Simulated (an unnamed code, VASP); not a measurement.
# Two plane-wave programs on TaN

```xyz
2
Lattice="2.9380 0.0000 0.0000 -1.4690 2.5444 0.0000 0.0000 0.0000 2.8830" Properties=species:S:1:pos:R:3 pbc="T T T"
Ta    0.0000    0.0000    1.4415
N     1.4690    0.8481    0.0000
```

Alike in both runs: task single point; functional B3LYP; k mesh 5 × 5 × 5; occupations fermi-dirac, width 0.05 eV; no spin polarisation.

|  | VASP | unnamed code |
| --- | --- | --- |
| version | VASP 6.6.1 | unnamed code |
| potentials or method | VASP PAW PBE potentials, release 64 (Ta_pv, N) | unnamed-code PAW |
| plane-wave cutoff (eV) | 520 | 420 |
| valence electrons in the cell | 16 | 18 |

VASP gave:

```
gap on the k mesh at the Fermi level (eV)                     : none
pressure (GPa)                                                : 7.9
traceless stress, the component that is largest in VASP (GPa) : 0.22
```

Task: Estimate the unnamed code's values.

Result: gap on the k mesh at the Fermi level (eV): none; pressure (GPa): 7.2; traceless stress, the component that is largest in VASP (GPa): 0.14.

VASP's potentials were made for PBE, not for B3LYP. A gap of «none» marks a metal or a gap that the smearing closes. The functional is the same, so the differences come from potentials, cutoffs and numerics. VASP's potentials hold 16 valence electrons a cell and the unnamed code's 18, so a difference there can come from the potentials and not from the codes.

The k mesh is coarse, so the values compare programs but aren't converged. Neither program's run includes spin-orbit coupling.

How long it took:

|  | VASP | unnamed code |
| --- | --- | --- |
| wall time | not given | 9.4 s |
| run on | 1 core | 2 threads |
| processor | Intel Xeon 6975P-C (Granite Rapids) | AMD EPYC 7R13 (Zen 3) |
| GPUs | none | 1 NVIDIA H100 GPU |
| launch command | `mpirun -np 1 vasp_std > vasp.out` | not recorded |

Each run was timed once on a host shared with other jobs, which can slow it. A time includes anything else that the run computed. The unnamed code was a development build.
